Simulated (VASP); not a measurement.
# Zn3S2 (Fmm2) in VASP: a series of runs

The runs below take Zn3S2 through single point, relaxation of cell and atoms, with PBE.

All numbers are computed with VASP 6.6.1; they aren't measurements. Logs are shortened: lines on timing, memory, paths and dates and some standing lists are left out, and cuts for length are marked.

## Step 1: The cell of the first run

Symmetry: Fmm2, No. 42, orthorhombic system. Conventional cell: a = 7.148 Å, b = 7.810 Å, c = 7.155 Å, α = 90.00°, β = 90.00°, γ = 90.00°. Zn (site symmetry mm2) has 4 S at 2.35 to 3.05 Å and 4 Zn at 2.75 Å within 3.1 Å. Within 3.2 Å of Zn (site symmetry 2) lie 4 S at 2.46 to 2.61 Å and 2 Zn at 2.75 Å. S (site symmetry m) has 6 Zn at 2.35 to 3.05 Å within 3.1 Å.

## Step 2: Single point, PBE

The input, INCAR:

```
SYSTEM = Zn3S2
PREC     = Accurate       ! precision mode
ENCUT    = 520            ! plane-wave cutoff, eV
EDIFF    = 1E-6           ! SCF threshold, eV
ISMEAR   = 0              ! smearing method
SIGMA    = 0.1            ! smearing width, eV
LREAL    = .FALSE.        ! projectors in reciprocal space
LASPH    = .TRUE.         ! aspherical terms in the spheres
NELM     = 100            ! most SCF steps
ALGO     = Normal         ! electronic algorithm
ISIF     = 2              ! what is computed and relaxed
LWAVE    = .FALSE.        ! write WAVECAR
LCHARG   = .FALSE.        ! write CHGCAR
GGA      = PE             ! functional
NBANDS   = 32             ! bands
```

The input, KPOINTS:

```
Automatic mesh
0
G
  10 10 10
  0 0 0
```

The input, POSCAR:

```
Zn3S2
1.0
    0.0000000000      3.9050862012      3.5776775817
    3.5739121526      0.0000000000      3.5776775817
    3.5739121526      3.9050862012      0.0000000000
Zn S
3 2
Direct
    0.1344172509      0.1344172509      0.8655827491
    0.7388306634      0.7388306634      0.7611693366
    0.2388306634      0.2388306634      0.2611693366
    0.7106923461      0.2368346335      0.7631653665
    0.2368346335      0.7106923461      0.2893076539
```

Potentials or basis: VASP PAW PBE potentials, release 64 (Zn, S).

Started as:

```bash
cat potpaw_PBE.64/Zn/POTCAR potpaw_PBE.64/S/POTCAR > POTCAR
mpirun -np 1 vasp_std > vasp.out
```

OUTCAR:

```text
SYSTEM = Zn3S2
   PREC = Accurate
   ENCUT = 520
   EDIFF = 1E-6
   ISMEAR = 0
   LREAL = .FALSE.
   LASPH = .TRUE.
   NELM = 100
   ISIF = 2
   GGA = PE

 ion  position               nearest neighbor table
   1  0.134  0.134  0.866-   4 2.35   5 2.35   3 2.75   2 2.75   2 2.75   3 2.75
   2  0.739  0.739  0.761-   5 2.46   4 2.46   4 2.61   5 2.61   1 2.75   1 2.75
   3  0.239  0.239  0.261-   4 2.46   5 2.46   5 2.61   4 2.61   1 2.75   1 2.75
   4  0.711  0.237  0.763-   1 2.35   3 2.46   2 2.46   2 2.61   3 2.61
   5  0.237  0.711  0.289-   1 2.35   2 2.46   3 2.46   3 2.61   2 2.61

  LATTYP: Found a face centered orthorhombic cell.
 ALAT       =     7.1478243052
 B/A-ratio  =     1.0010535875
 C/A-ratio  =     1.0926642946

  Lattice vectors:

 A1 = (   0.0000000000,   3.9050862012,  -3.5776775817)
 A2 = (   3.5739121526,   3.9050862012,   0.0000000000)
 A3 = (   3.5739121526,   0.0000000000,  -3.5776775817)

Analysis of symmetry for initial positions (statically):
=====================================================================
 Subroutine PRICEL returns:
 Original cell was already a primitive cell.

 Routine SETGRP: Setting up the symmetry group for a
 face centered orthorhombic supercell.

 Subroutine GETGRP returns: Found  4 space group operations
 (whereof  4 operations were pure point group operations)
 out of a pool of  8 trial point group operations.

The static configuration has the point symmetry C_2v.

Analysis of symmetry for dynamics (positions and initial velocities):
=====================================================================
 Subroutine PRICEL returns:
 Original cell was already a primitive cell.

 Routine SETGRP: Setting up the symmetry group for a
 face centered orthorhombic supercell.

 Subroutine GETGRP returns: Found  4 space group operations
 (whereof  4 operations were pure point group operations)
 out of a pool of  8 trial point group operations.

The dynamic configuration has the point symmetry C_2v.

 Subroutine INISYM returns: Found  4 space group operations
 (whereof  4 operations are pure point group operations),
 and found     1 'primitive' translations

----------------------------------------------------------------------------------------

                                     Primitive cell

  volume of cell :      99.8632

  direct lattice vectors                    reciprocal lattice vectors
     0.000000000  3.905086201  3.577677582    -0.139902711  0.128038147  0.139755467
     3.573912153  0.000000000  3.577677582     0.139902711 -0.128038147  0.139755467
     3.573912153  3.905086201  0.000000000     0.139902711  0.128038147 -0.139755467

  length of vectors
     5.296175518  5.056938298  5.293632620     0.235580403  0.235580403  0.235580403

  position of ions in fractional coordinates (direct lattice)
     0.134417251  0.134417251  0.865582749
     0.738830663  0.738830663  0.761169337
     0.238830663  0.238830663  0.261169337
     0.710692346  0.236834634  0.763165366
     0.236834634  0.710692346  0.289307654

  ion indices of the primitive-cell ions
   primitive index   ion index
                 1           1
                 2           2
                 3           3
                 4           4
                 5           5

----------------------------------------------------------------------------------------

 KPOINTS: Automatic mesh

Automatic generation of k-mesh.
 Grid dimensions read from file:
 generate k-points for:   10   10   10

 Generating k-lattice:

  Cartesian coordinates                     Fractional coordinates (reciprocal lattice)
    -0.013990271  0.012803815  0.013975547     0.100000000  0.000000000  0.000000000
     0.013990271 -0.012803815  0.013975547     0.000000000  0.100000000 -0.000000000
     0.013990271  0.012803815 -0.013975547     0.000000000 -0.000000000  0.100000000

  Length of vectors
     0.023558040  0.023558040  0.023558040

  Shift w.r.t. Gamma in fractional coordinates (k-lattice)
     0.000000000  0.000000000  0.000000000

 Subroutine IBZKPT returns following result:
 ===========================================

 Found    171 irreducible k-points:

 Following reciprocal coordinates:
            Coordinates               Weight
  0.000000  0.000000  0.000000      1.000000
  0.100000  0.000000  0.000000      8.000000
  0.200000  0.000000  0.000000      8.000000
  0.300000  0.000000  0.000000      8.000000
  0.400000  0.000000  0.000000      8.000000
  0.500000  0.000000  0.000000      4.000000
[... 16 lines left out ...]
  0.300000  0.300000  0.000000      2.000000
  0.400000  0.300000  0.000000      8.000000
 [... further k-points ...]
   k-points           NKPTS =    171   k-points in BZ     NKDIM =    171   number of bands    NBANDS=     32
   number of dos      NEDOS =    301   number of ions     NIONS =      5
   total plane-waves  NPLWV =  64000
   dimension x,y,z NGX =    40 NGY =   40 NGZ =   40
   dimension x,y,z NGXF=    80 NGYF=   80 NGZF=   80
   ions per type =               3   2
   NGX,Y,Z   is equivalent  to a cutoff of  12.56, 13.15, 12.56 a.u.
   NGXF,Y,Z  is equivalent  to a cutoff of  25.11, 26.30, 25.12 a.u.
 SYSTEM =  Zn3S2
   PREC   = accura    normal or accurate (medium, high low for compatibility)
   ISTART =      0    job   : 0-new  1-cont  2-samecut
   ICHARG =      2    charge: 1-file 2-atom 10-const
   ISPIN  =      1    spin polarized calculation?
   LNONCOLLINEAR =      F non collinear calculations
   LSORBIT =      F    spin-orbit coupling
   LASPH  =      T    aspherical Exc in radial PAW
   ENCUT  =  520.0 eV  38.22 Ry    6.18 a.u.   9.85  9.40  9.84*2*pi/ulx,y,z
   NELM   =    100;   NELMIN=  2; NELMDL= -5     # of ELM steps
   EDIFF  = 0.1E-05   stopping-criterion for ELM
   LREAL  =      F    real-space projection
   EDIFFG = 0.1E-04   stopping-criterion for IOM
   NSW    =      0    number of steps for IOM
   IBRION =     -1    ionic relax: 0-MD 1-quasi-New 2-CG
   NFREE  =      0    steps in history (QN), initial steepest desc. (CG)
   ISIF   =      2    stress and relaxation
   ISYM   =      2    0-nonsym 1-usesym 2-fastsym
   POTIM  = 0.5000    time-step for ionic-motion
   TEBEG  =    0.0;   TEEND  =   0.0 temperature during run
   PSTRESS=    0.0 pullay stress
   NELECT =      48.0000    total number of electrons
   NUPDOWN=      -1.0000    fix difference up-down
   EMIN   =  10.00;   EMAX   =-10.00  energy-range for DOS
   EFERMI =   0.00;   METHOD = LEGACY
   ISMEAR =     0;   SIGMA  =   0.10  broadening in eV -4-tet -1-fermi 0-gaus
   EFERMI_NEDOS =   21; number of points for ismear=-14 and -15
   IALGO  =     38    algorithm
   IMIX   =      4    mixing-type and parameters
     AMIX     =   0.40;   BMIX     =  1.00
     AMIX_MAG =   1.60;   BMIX_MAG =  1.00
  volume/ion in A,a.u.               =      19.97       134.78
  Fermi-wavevector in a.u.,A,eV,Ry     =   1.282390  2.423365 22.375098  1.644523
  Thomas-Fermi vector in A             =   2.414704
   LORBIT       =      0    0 simple, 1 ext, 2 COOP (PROOUT), +10 PAW based schemes
   GGA     = PE    functional components
   LHFCALC =     F    Hartree Fock is set to
   AEXX    =    0.0000 exact exchange contribution
   IVDW    =     0    specifies the selected vdW correction
   LEPSILON=     F    determine dielectric tensor
   LRPA    =     F    only Hartree local field effects (RPA)
 non-spin polarized calculation
 Gauss-broadening in eV      SIGMA  =   0.10
  energy-cutoff  :      520.00
  volume of cell :       99.86
 maximum number of plane-waves:      2708
   NGX = 19   NGY = 19   NGZ = 19

 number of electron      47.9999994 magnetization

 Free energy of the ion-electron system (eV)
  ---------------------------------------------------
  ext. energy  EPLUGINS =         0.00000000
  ---------------------------------------------------
  free energy    TOTEN  =       -12.11241766 eV

  energy without entropy =      -12.10478356  energy(sigma->0) =      -12.10860061

 E-fermi :   3.0631     XC(G=0):  -9.7313

 val. band max:        3.0629799131   @ k =   0.3000   0.0000   0.0000
 cond. band min:       3.0656966992   @ k =   0.3000  -0.4000   0.1000
 fundamental gap:      0.0027167861
 Fermi energy:         3.0631056093

 k-point     1 :       0.0000    0.0000    0.0000
  band No.  band energies     occupation
      1     -11.4193      2.00000
      2     -10.0082      2.00000
      3      -4.8027      2.00000
      4      -4.6672      2.00000
      5      -4.6034      2.00000
      6      -4.4564      2.00000
[... 24 lines left out ...]
     31       9.5928      0.00000
     32      12.2068      0.00000

 k-point     2 :       0.1000    0.0000    0.0000
  band No.  band energies     occupation
      1     -11.3784      2.00000
      2     -10.0283      2.00000
      3      -4.8037      2.00000
      4      -4.6848      2.00000
      5      -4.6028      2.00000
      6      -4.4783      2.00000
[... 24 lines left out ...]
     31       9.3515      0.00000
     32      11.6488      0.00000

 k-point     3 :       0.2000    0.0000    0.0000
  band No.  band energies     occupation
      1     -11.2599      2.00000
      2     -10.0928      2.00000
      3      -4.8167      2.00000
      4      -4.7518      2.00000
      5      -4.6006      2.00000
      6      -4.5302      2.00000
[... 24 lines left out ...]
     31       8.9058      0.00000
     32      10.4658      0.00000

 k-point     4 :       0.3000    0.0000    0.0000
  band No.  band energies     occupation
      1     -11.0768      2.00000
      2     -10.2103      2.00000
      3      -4.9156      2.00000
      4      -4.8159      2.00000
      5      -4.6141      2.00000
      6      -4.5528      2.00000
[... 654 lines left out ...]
     31       9.5278      0.00000
     32      10.3221      0.00000

 k-point    23 :       0.3000    0.3000    0.0000
  band No.  band energies     occupation
      1     -10.8845      2.00000
      2     -10.2043      2.00000
      3      -5.2184      2.00000
      4      -4.9502      2.00000
      5      -4.6681      2.00000
      6      -4.5974      2.00000
[... 24 lines left out ...]
     31       8.6599      0.00000
     32       9.3204      0.00000

 k-point    24 :       0.4000    0.3000    0.0000
  band No.  band energies     occupation
      1     -10.7291      2.00000
      2     -10.2723      2.00000
      3      -5.4079      2.00000
      4      -5.0026      2.00000
      5      -4.7308      2.00000
      6      -4.6286      2.00000
[... 24 lines left out ...]
     31       8.4055      0.00000
     32       9.0387      0.00000

 [... further k-points ...]
[... 5 lines left out ...]
  --------------------------------------------------------------------------------------
  -------------------------------------------------------------------------------------
  Total        0.1264985      0.0348517      0.1203829      0.0000000      0.0000000      0.0000000
  in kB        2.0295056      0.5591499      1.9313880      0.0000000      0.0000000      0.0000000
  external PRESSURE =       1.5066812 kB  Pullay stress =       0.0000000 kB

 VOLUME and BASIS-vectors are now :
 -----------------------------------------------------------------------------
  energy-cutoff  :      520.00
  volume of cell :       99.86
      direct lattice vectors                 reciprocal lattice vectors
     0.000000000  3.905086201  3.577677582    -0.139902711  0.128038147  0.139755467
     3.573912153  0.000000000  3.577677582     0.139902711 -0.128038147  0.139755467
     3.573912153  3.905086201  0.000000000     0.139902711  0.128038147 -0.139755467

 POSITION                                       TOTAL-FORCE (eV/Angst)
 -----------------------------------------------------------------------------------
      3.57391      3.90509      0.96180        -0.000000      0.000000      0.000220
      5.36087      5.85763      5.28660         0.000000      0.000000     -0.000697
      1.78696      1.95254      1.70892         0.000000     -0.000000     -0.000697
      3.57391      5.75554      3.38995         0.000000     -0.011958      0.000586
      3.57391      2.05463      3.38995         0.000000      0.011958      0.000586
 -----------------------------------------------------------------------------------
    total drift:                               -0.000002      0.000002     -0.000544

  FREE ENERGIE OF THE ION-ELECTRON SYSTEM (eV)
  ---------------------------------------------------
  free  energy   TOTEN  =       -12.1124176596 eV

  energy  without entropy=      -12.1047835578  energy(sigma->0) =      -12.10860061
```

It took 8.5 min on 1 thread of Intel Xeon Platinum 8488C (Sapphire Rapids), shared host; peak memory 0.54 GiB.

Results:

```
Free energy            : -12.1124 eV
Pressure               : 0.2 GPa
Largest force          : 0.012 eV/Å
Band gap on the k mesh : zero (band 24 reaches 3.65 eV, above the bottom of band 25 at 1.36 eV)
```

Forces on the atoms (eV/Å):
```
Zn   0.000  0.000  0.000
Zn   0.000  0.000 -0.001
Zn   0.000  0.000 -0.001
S    0.000 -0.012  0.001
S    0.000  0.012  0.001
```

Stress tensor (GPa, compression positive):
```
0.20 0.00 0.00
0.00 0.06 0.00
0.00 0.00 0.19
```

Levels at points of the mesh, in eV from the Fermi level:
```tsv
k point	band 22	band 23	band 24	band 25	band 26	band 27
(0.00, 0.00, 0.00)	-3.07	-2.80	-2.43	-1.46	0.98	1.07
(0.50, 0.00, 0.00)	-3.58	-3.40	0.58	0.85	2.26	3.02
(0.50, 0.50, 0.00)	-1.41	-1.33	-1.09	2.12	2.51	2.76
(0.50, 0.00, 0.50)	-2.95	-2.62	-1.88	-0.24	1.89	4.38
(0.00, 0.50, 0.50)	-2.31	-1.44	-1.24	2.34	2.38	4.12
```

## Step 3: Single point, PBE

This run uses another cell than the first one, of 20.23 Å³/atom, 1.013 times its volume.

The input, INCAR:

```
SYSTEM = Zn3S2
PREC     = Accurate       ! precision mode
ENCUT    = 520            ! plane-wave cutoff, eV
EDIFF    = 1E-6           ! SCF threshold, eV
ISMEAR   = 0              ! smearing method
SIGMA    = 0.1            ! smearing width, eV
LREAL    = .False.        ! projectors in reciprocal space
LASPH    = .True.         ! aspherical terms in the spheres
NELM     = 100            ! most SCF steps
ALGO     = Normal         ! electronic algorithm
ISIF     = 2              ! what is computed and relaxed
LWAVE    = .False.        ! write WAVECAR
LCHARG   = .False.        ! write CHGCAR
GGA      = PE             ! functional
NBANDS   = 32             ! bands
```

The input, KPOINTS:

```
Automatic mesh
0
Gamma
  4 4 4
  0 0 0
```

The input, POSCAR:

```
Zn3S2
1.0
    0.0000000000      3.5526008542      3.6250774943
    3.9265588626      0.0000000000      3.6250774943
    3.9265588626      3.5526008542      0.0000000000
Zn S
3 2
Direct
    0.8627713397      0.8627713397      0.1372286603
    0.2609100793      0.2609100793      0.2390899207
    0.7609100793      0.7609100793      0.7390899207
    0.7685062723      0.2872966721      0.2314937277
    0.2872966721      0.7685062723      0.7127033279
```

Potentials or basis: VASP PAW PBE potentials, release 64 (Zn, S).

Started as:

```bash
cat potpaw_PBE.64/Zn/POTCAR potpaw_PBE.64/S/POTCAR > POTCAR
mpirun -np 1 vasp_std > vasp.out
```

Wall time 47 s (1 thread of Intel Xeon Platinum 8488C (Sapphire Rapids), shared host); peak memory 0.24 GiB.

The run converged. Its results:

| Property | Result |
| --- | --- |
| Free energy | -12.1403 eV |
| Pressure | 0.2 GPa |
| Largest force | 0.012 eV/Å |
| Band gap on the k mesh | zero (band 24 reaches 3.51 eV, above the bottom of band 25 at 1.52 eV) |

Forces in eV/Å, atoms in the order of the input:
```
Zn   0.000  0.000 -0.005
Zn   0.000  0.000  0.005
Zn   0.000  0.000  0.005
S    0.012  0.000 -0.002
S   -0.012  0.000 -0.002
```

Stress tensor (GPa, compression positive):
```
0.32 0.00 0.00
0.00 0.14 0.00
0.00 0.00 0.19
```

Levels at points of the mesh, in eV from the Fermi level:
```
           k point  band 21  band 22  band 23  band 24  band 25  band 26  band 27  band 28
(0.00, 0.00, 0.00)    -2.90    -2.71    -2.64    -2.32    -1.26     1.24     1.24     3.88
(0.50, 0.00, 0.00)    -3.89    -3.36    -3.12     0.73     0.99     2.46     3.13     4.59
(0.50, 0.50, 0.00)    -1.98    -1.17    -1.11    -0.85     2.29     2.53     2.96     4.36
(0.50, 0.00, 0.50)    -2.44    -2.07    -1.31    -0.97     2.43     2.52     4.44     4.44
(0.00, 0.50, 0.50)    -2.82    -2.81    -2.28    -1.65    -0.14     1.99     4.54     5.22
```

Caveat: the k points lie up to 0.37 Å⁻¹ apart.

(Continued in part 2 of 2.)
